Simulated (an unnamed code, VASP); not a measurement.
**Two plane-wave programs on BiTe**

```xyz
2
Lattice="0.0000 3.2188 3.2188 3.2350 -0.0162 3.2350 3.2350 3.2350 -0.0162" Properties=species:S:1:pos:R:3 pbc="T T T"
Bi    0.0000    0.0000    0.0000
Te    3.2350    3.2188    3.2188
```

Change from the starting cell: strain -0.0100 x Voigt [0, 0, 0, 1, 0, 0], atoms carried along.

Alike in both runs: task single point; functional LDA; k mesh 14 × 14 × 14; no spin polarisation.

|  | VASP | unnamed code |
| --- | --- | --- |
| version | VASP 6.6.1 | unnamed code |
| potentials or method | VASP PAW LDA potentials, release 64 (Bi_d, Te) | scalar-relativistic, plane waves, PAW |
| plane-wave cutoff (eV) | 520 | 420 |
| occupations | methfessel-paxton of order 1, width 0.02 eV | cold, width 0.02 eV |
| valence electrons in the cell | 21 | 31 |

|  | VASP | unnamed code | unnamed code less VASP |
| --- | --- | --- | --- |
| gap on the k mesh at the Fermi level (eV) | none | none | - |
| pressure (GPa) | -2.8 | -2.8 | -0.04 |

LDA's correlation is that of Perdew and Zunger in VASP and of Perdew and Wang (1992) in the unnamed code. A gap of «none» marks a metal or a gap that the smearing closes. VASP's potentials hold 21 valence electrons a cell and the unnamed code's 31, so a difference there can come from the potentials and not from the codes.

Spin-orbit coupling is off throughout.

How long it took:

|  | VASP | unnamed code |
| --- | --- | --- |
| wall time | not given | 31 s |
| run on | 1 core | 1 thread |
| processor | AMD EPYC 9R45 (Zen 5) | Arm Neoverse V1 |
| launch command | `mpirun -np 1 vasp_std > vasp.out` | `dft run input.yaml --threads 1 --pin off --max-ram 2560MiB --backend cpu --events-out ev --progress --plain --runs-dir out` |

Each time is that of a single run on a shared host, so it is rough. A run may also have computed things that aren't shown. The unnamed code was a development build. These times show the scale of the cost.
